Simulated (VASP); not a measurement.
# CoPtO2 in VASP: notebook

CoPtO2 is run at these levels: PBEsol; tasks: single point.

Program: VASP 6.6.1. These are calculated values, not measurements. Logs are shortened: lines on timing, memory, paths and dates and some standing lists are left out, and cuts for length are marked.

## (1) The cell of the first run

The cell holds a slab with vacuum, 8 atoms: a = 2.810 Å, b = 2.810 Å, c = 24.812 Å, α = 90.00°, β = 90.00°, γ = 120.00°.

## (2) Single point, PBEsol

File INCAR:

```
PREC     = Accurate       # precision mode
ENCUT    = 520            # plane-wave cutoff, eV
EDIFF    = 1E-6           # SCF threshold, eV
ISMEAR   = 0              # smearing method
SIGMA    = 0.1            # smearing width, eV
LREAL    = False          # projectors in reciprocal space
LASPH    = True           # aspherical terms in the spheres
NELM     = 60             # most SCF steps
ALGO     = Normal         # electronic algorithm
ISIF     = 2              # what is computed and relaxed
LWAVE    = False          # write WAVECAR
LCHARG   = False          # write CHGCAR
LDIPOL   = True         
IDIPOL   = 3            
DIPOL    = 0.5 0.5 0.490
GGA      = PS             # functional
NBANDS   = 41             # bands
```

File KPOINTS:

```
regular mesh
0
Gamma
  12 12 1
```

File POSCAR:

```
CoPtO2
1.0
    2.8101831228      0.0000000000      0.0000000000
   -1.4050915614      2.4336899736      0.0000000000
    0.0000000000      0.0000000000     24.8115356445
O Co Pt
4 2 2
Direct
    0.0000000000      0.0000000000      0.3022787508
    0.6666666667      0.3333333333      0.3799221426
    0.6666666667      0.3333333333      0.5400259525
    0.3333333333      0.6666666667      0.6176693443
    0.3333333333      0.6666666667      0.3411004467
    0.0000000000      0.0000000000      0.5788476484
    0.6666666667      0.3333333333      0.4599740475
    0.3333333333      0.6666666667      0.6977212492
```

Potentials or basis: VASP PAW PBE potentials, release 64 (O, Co, Pt).

The run is started by

```console
cat potpaw_PBE.64/O/POTCAR potpaw_PBE.64/Co/POTCAR potpaw_PBE.64/Pt/POTCAR > POTCAR
mpirun -np 1 vasp_std > vasp.out
```

OUTCAR:

```text
PREC = Accurate
   ENCUT = 520
   EDIFF = 1E-6
   ISMEAR = 0
   LREAL = False
   LASPH = True
   NELM = 60
   ISIF = 2
   GGA = PS

 ion  position               nearest neighbor table
   1  0.000  0.000  0.302-   5 1.89   5 1.89   5 1.89
   2  0.667  0.333  0.380-   5 1.89   5 1.89   5 1.89   7 1.99
   3  0.667  0.333  0.540-   6 1.89   6 1.89   6 1.89   7 1.99
   4  0.333  0.667  0.618-   6 1.89   6 1.89   6 1.89   8 1.99
   5  0.333  0.667  0.341-   2 1.89   1 1.89   2 1.89   1 1.89   1 1.89   2 1.89
   6  0.000  0.000  0.579-   3 1.89   4 1.89   4 1.89   3 1.89   3 1.89   4 1.89
   7  0.667  0.333  0.460-   2 1.99   3 1.99
   8  0.333  0.667  0.698-   4 1.99

  LATTYP: Found a hexagonal cell.
 ALAT       =     2.8101831228
 C/A-ratio  =     8.8291526069

  Lattice vectors:

 A1 = (   2.8101831228,   0.0000000000,   0.0000000000)
 A2 = (  -1.4050915614,   2.4336899736,   0.0000000000)
 A3 = (   0.0000000000,   0.0000000000,  24.8115356445)

Analysis of symmetry for initial positions (statically):
=====================================================================
 Subroutine PRICEL returns:
 Original cell was already a primitive cell.

 Routine SETGRP: Setting up the symmetry group for a
 hexagonal supercell.

 Subroutine GETGRP returns: Found  6 space group operations
 (whereof  6 operations were pure point group operations)
 out of a pool of 24 trial point group operations.

The static configuration has the point symmetry C_3v.

Analysis of symmetry for dynamics (positions and initial velocities):
=====================================================================
 Subroutine PRICEL returns:
 Original cell was already a primitive cell.

 Routine SETGRP: Setting up the symmetry group for a
 hexagonal supercell.

 Subroutine GETGRP returns: Found  6 space group operations
 (whereof  6 operations were pure point group operations)
 out of a pool of 24 trial point group operations.

The dynamic configuration has the point symmetry C_3v.

 Subroutine INISYM returns: Found  6 space group operations
 (whereof  6 operations are pure point group operations),
 and found     1 'primitive' translations

----------------------------------------------------------------------------------------

                                     Primitive cell

  volume of cell :     169.6889

  direct lattice vectors                    reciprocal lattice vectors
     2.810183123  0.000000000  0.000000000     0.355848696  0.205449340  0.000000000
    -1.405091561  2.433689974  0.000000000     0.000000000  0.410898681  0.000000000
     0.000000000  0.000000000 24.811535645     0.000000000  0.000000000  0.040303833

  length of vectors
[... 106 lines left out ...]
   IMIX   =      4    mixing-type and parameters
     AMIX     =   0.40;   BMIX     =  1.00
     AMIX_MAG =   1.60;   BMIX_MAG =  1.00
  volume/ion in A,a.u.               =      21.21       143.14
  Fermi-wavevector in a.u.,A,eV,Ry     =   1.170364  2.211667 18.636600  1.369751
  Thomas-Fermi vector in A             =   2.306823
   LORBIT       =      0    0 simple, 1 ext, 2 COOP (PROOUT), +10 PAW based schemes
   GGA     = PS    functional components
   LHFCALC =     F    Hartree Fock is set to
   AEXX    =    0.0000 exact exchange contribution
   IVDW    =     0    specifies the selected vdW correction
   LEPSILON=     F    determine dielectric tensor
   LRPA    =     F    only Hartree local field effects (RPA)
 non-spin polarized calculation
 Gauss-broadening in eV      SIGMA  =   0.10
  energy-cutoff  :      520.00
  volume of cell :      169.69
 maximum number of plane-waves:      4612
 NGX is ok and might be reduce to    24
   NGX = 11   NGY = 11   NGZ = 93

 dipolmoment           0.000000      0.000000      0.012827 electrons x Angstroem

 number of electron      62.0000014 magnetization

 dipolmoment           0.000000      0.000000     -0.091545 electrons x Angstroem

 Free energy of the ion-electron system (eV)
  ---------------------------------------------------
  ext. energy  EPLUGINS =         0.00000000
  ---------------------------------------------------
  free energy    TOTEN  =       -55.59002739 eV

  energy without entropy =      -55.53980561  energy(sigma->0) =      -55.56491650

 E-fermi :   0.5872     XC(G=0):  -6.8445

 val. band max:        0.5764244424   @ k =   0.1667   0.0833   0.0000
 cond. band min:       0.5937429676   @ k =   0.4167   0.0000   0.0000
 fundamental gap:      0.0173185251
 Fermi energy:         0.5872324910

 k-point     1 :       0.0000    0.0000    0.0000
  band No.  band energies     occupation
      1     -21.0528      2.00000
      2     -20.0400      2.00000
      3     -19.3399      2.00000
      4     -17.4837      2.00000
      5      -8.7680      2.00000
      6      -7.2272      2.00000
[... 825 lines left out ...]
     40       8.3310      0.00000
     41       8.3321      0.00000

------------------------ aborting loop because EDIFF is reached ----------------------------------------

 vacuum level on the upper side and lower side of the slab       (xc-potential included)        -1.605         0.785

  FORCE on cell =-STRESS in cart. coord.  units (eV):
  Direction    XX          YY          ZZ          XY          YZ          ZX
  --------------------------------------------------------------------------------------
  -------------------------------------------------------------------------------------
  Total       -3.0923494     -3.0923494      1.6846309      0.0000000      0.0000000      0.0000000
  in kB      -29.1974966    -29.1974966     15.9060306      0.0000000      0.0000000      0.0000000
  external PRESSURE =     -14.1629875 kB  Pullay stress =       0.0000000 kB

 VOLUME and BASIS-vectors are now :
 -----------------------------------------------------------------------------
  energy-cutoff  :      520.00
  volume of cell :      169.69
      direct lattice vectors                 reciprocal lattice vectors
     2.810183123  0.000000000  0.000000000     0.355848696  0.205449340  0.000000000
    -1.405091561  2.433689974  0.000000000     0.000000000  0.410898681  0.000000000
     0.000000000  0.000000000 24.811535645     0.000000000  0.000000000  0.040303833

 POSITION                                       TOTAL-FORCE (eV/Angst)
 -----------------------------------------------------------------------------------
      0.00000      0.00000      7.50000         0.000000      0.000000      1.253910
      1.40509      0.81123      9.42645        -0.000000      0.000000      0.297667
      1.40509      0.81123     13.39887        -0.000000      0.000000     -0.092182
     -0.00000      1.62246     15.32532         0.000000     -0.000000     -0.555754
     -0.00000      1.62246      8.46323         0.000000      0.000000     -1.600647
      0.00000      0.00000     14.36210         0.000000      0.000000      0.093992
      1.40509      0.81123     11.41266         0.000000      0.000000     -0.178324
     -0.00000      1.62246     17.31154         0.000000      0.000000      0.781338
 -----------------------------------------------------------------------------------
    total drift:                               -0.000000     -0.000000     -0.001338

  FREE ENERGIE OF THE ION-ELECTRON SYSTEM (eV)
  ---------------------------------------------------
  free  energy   TOTEN  =       -55.5900273933 eV

  energy  without entropy=      -55.5398056092  energy(sigma->0) =      -55.56491650

 vacuum level on the upper side and lower side of the slab         5.493         7.930
```

OSZICAR:

```text
N       E                     dE             d eps       ncg     rms          rms(c)
DAV:   1     0.621438499696E+03    0.62144E+03   -0.28782E+04  1558   0.147E+03
DAV:   2     0.213990386531E+02   -0.60004E+03   -0.53562E+03  1803   0.369E+02
DAV:   3    -0.631909710155E+02   -0.84590E+02   -0.80997E+02  1844   0.161E+02
[... 28 lines left out ...]
DAV:  32    -0.555900104736E+02   -0.12393E-04   -0.12914E-05  2289   0.413E-02    0.359E-02
DAV:  33    -0.555900130605E+02   -0.25869E-05   -0.13714E-06  1252   0.101E-02    0.334E-02
DAV:  34    -0.555900232215E+02   -0.10161E-04   -0.71020E-06  1790   0.264E-02    0.301E-02
DAV:  35    -0.555900270493E+02   -0.38279E-05   -0.48275E-06  1738   0.142E-02    0.191E-02
DAV:  36    -0.555900273933E+02   -0.34393E-06   -0.35099E-07  1193   0.642E-03
   1 F= -.55590027E+02 E0= -.55564917E+02  d E =-.502218E-01
```

It took 3.5 min on 1 thread of Intel Xeon 6975P-C (Granite Rapids), shared host; peak memory 0.38 GiB.

Results:

| Property | Result |
| --- | --- |
| Free energy | -55.5900 eV |
| Largest force | 1.601 eV/Å |
| Band gap on the k mesh | zero (band 31 reaches 0.94 eV, above the bottom of band 32 at 0.14 eV) |

Forces in eV/Å, atoms in the order of the input:
```
O    0.000  0.000  1.254
O    0.000  0.000  0.298
O    0.000  0.000 -0.092
O    0.000  0.000 -0.556
Co   0.000  0.000 -1.601
Co   0.000  0.000  0.094
Pt   0.000  0.000 -0.178
Pt   0.000  0.000  0.781
```

Levels at points of the mesh, in eV from the Fermi level:
| k point | band 29 | band 30 | band 31 | band 32 | band 33 | band 34 |
| --- | --- | --- | --- | --- | --- | --- |
| (0.00, 0.00, 0.00) | -1.13 | -0.69 | -0.69 | -0.45 | -0.03 | 1.72 |
| (0.50, 0.00, 0.00) | -0.12 | -0.05 | 0.35 | 0.81 | 1.54 | 1.58 |

Caveat: the PAW data sets were made with another functional, which shifts forces and pressure a little; spin-orbit coupling is left out, which moves the levels of the heavy elements; the run has no spin polarisation; semilocal functionals often make such compounds metallic where correlation or magnetic order opens a gap, which also shifts bond lengths. Spin polarisation is off, so any magnetic state and its effect on volume and gap are missing.

(Continued in part 2 of 2.)
